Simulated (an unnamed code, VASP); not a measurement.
**Two plane-wave programs on H3Rh**

```xyz
16
Lattice="5.9005 0.0000 0.0000 0.0000 5.9005 0.0000 0.0000 0.0000 5.9005" Properties=species:S:1:pos:R:3 pbc="T T T"
Rh    1.4751    1.4751    1.4751
Rh    1.4751    4.4254    4.4254
Rh    4.4254    4.4254    1.4751
Rh    4.4254    1.4751    4.4254
H     1.0857    2.9503    0.0000
H     0.0000    4.0360    2.9503
H     4.8148    2.9503    0.0000
H     0.0000    1.8646    2.9503
H     0.0000    1.0857    2.9503
H     2.9503    0.0000    4.0360
H     0.0000    4.8148    2.9503
H     2.9503    0.0000    1.8646
H     1.8646    2.9503    0.0000
H     2.9503    0.0000    1.0857
H     4.0360    2.9503    0.0000
H     2.9503    0.0000    4.8148
```

Alike in both runs: task single point; functional r2SCAN; k mesh 6 × 6 × 6; occupations fermi-dirac, width 0.1182 eV; no spin polarisation.

|  | VASP | unnamed code |
| --- | --- | --- |
| version | VASP 6.6.1 | unnamed code |
| potentials or method | VASP PAW PBE potentials, release 64 (Rh_pv, H) | PAW plane waves |
| plane-wave cutoff (eV) | 550 | 500 |
| valence electrons in the cell | 72 | 80 |

|  | VASP | unnamed code | unnamed code less VASP |
| --- | --- | --- | --- |
| pressure (GPa) | -8.7 | -8.7 | +0.02 |
| rms of the force components (eV/Å) | 0.647 | 0.630 | -0.0164 |

VASP's potentials were made for PBE, not for r2SCAN. Atom by atom the forces differ by 0.016 eV/Å (rms over components). VASP's potentials hold 72 valence electrons a cell and the unnamed code's 80, so a difference there can come from the potentials and not from the codes.
